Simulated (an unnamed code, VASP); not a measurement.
One calculation of Zn, two programs

```
CELL_PARAMETERS angstrom
2.63231 0.00000 0.00000
-1.31616 2.27965 0.00000
0.00000 0.00000 5.11189
ATOMIC_POSITIONS crystal
Zn 0.33333 0.66667 0.25000
Zn 0.66667 0.33333 0.75000
```

Alike in both runs: functional PBE; k mesh 18 × 18 × 8; occupations gaussian, width 0.1 eV; no spin polarisation.

The unnamed code relaxed the structure, and its values are those at the end. VASP's run is a single point on that final structure, the one shown.

```csv
,VASP,unnamed code
version,VASP 6.6.1,unnamed code
potentials or method,"VASP PAW PBE potentials, release 64 (Zn)","scalar-relativistic, plane waves, PAW"
plane-wave cutoff (eV),520,420
valence electrons in the cell,24,24
```

```tsv
	VASP	unnamed code	unnamed code less VASP
gap on the k mesh at the Fermi level (eV)	none	none	-
pressure (GPa)	0.4	0.0	-0.33
```

A gap of «none» marks a metal or a gap that the smearing closes. With one functional, cell and mesh, what is left measures potentials, basis and numerics.

How long it took:

|  | unnamed code | VASP |
| --- | --- | --- |
| wall time | 16 s | not given |
| run on | 1 thread | 1 core |
| processor | Intel Xeon 6975P-C (Granite Rapids) | Intel Xeon Platinum 8275CL (Skylake/Cascade Lake) |
| launch command | `dft run input.yaml --threads 1 --pin off --max-ram 2560MiB --backend cpu --events-out ev --progress --plain --runs-dir out` | `mpirun -np 1 vasp_std > vasp.out` |

Each time is that of a single run on a host shared with other jobs, which can slow it. The unnamed code's time covers its whole relaxation, of 6 steps. The unnamed code was a development build.
